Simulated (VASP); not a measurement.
Input of a VASP 6.6.1 run:

File INCAR:

```
PREC     = Accurate       # precision mode
ENCUT    = 500            # plane-wave cutoff, eV
EDIFF    = 1E-6           # SCF threshold, eV
ISMEAR   = 0              # smearing method
SIGMA    = 0.1            # smearing width, eV
LREAL    = F              # projectors in reciprocal space
LASPH    = T              # aspherical terms in the spheres
NELM     = 200            # most SCF steps
ALGO     = Normal         # electronic algorithm
ISIF     = 2              # what is computed and relaxed
LWAVE    = F              # write WAVECAR
LCHARG   = F              # write CHGCAR
ISPIN    = 2              # spin polarisation
MAGMOM   = 1 1 1 1 0      # initial moments
LORBIT   = 11             # projections on sites
LMAXMIX  = 4              # l up to which the mixer works
GGA      = PE             # functional
NBANDS   = 37             # bands
GGA_COMPAT= F
```

File KPOINTS:

```
Automatic mesh
0
Gamma
  6 6 6
```

The input POSCAR:

```
Ir4W
1.0
    0.0000000000      4.4316818150      4.4796126306
    2.3201622571      0.0000000000      4.4796126306
    2.3201622571      4.4316818150      0.0000000000
Ir W
4 1
Direct
    0.2578392770      0.2578392770      0.7421607230
    0.6507067162      0.2620995641      0.7379004359
    0.2620995641      0.6507067162      0.3492932838
    0.9534023080      0.9534023080      0.0465976920
    0.6457820948      0.6457820948      0.3542179052
```

Potentials or basis: VASP PAW PBE potentials, release 64 (Ir, W_sv).

Command:

```bash
$ cat potpaw_PBE.64/Ir/POTCAR potpaw_PBE.64/W_sv/POTCAR > POTCAR
$ mpirun -np 1 vasp_std > vasp.out
```

**Question.** Predict the pressure.

**Answer.** 0.5 GPa.

**Question.** Estimate the band gap on the k mesh.

**Answer.** Zero (filled and empty bands overlap).

**Question.** Estimate the largest force.

**Answer.** 0.103 eV/Å.

**Question.** Predict the net moment.

**Answer.** 0.00 μB per cell.

Forces on the atoms (eV/Å):
```
Ir   0.000  0.000  0.009
Ir   0.000  0.055 -0.059
Ir   0.000 -0.055 -0.059
Ir   0.000  0.000  0.006
W    0.000  0.000  0.103
```

Caveat: spin-orbit coupling is left out, which moves the levels of the heavy elements.

The PBE single point behind this (5 atoms in its input) took 10 min (wall time) on one MPI rank of Intel Xeon 8259CL. The host was shared, so the time is rough.
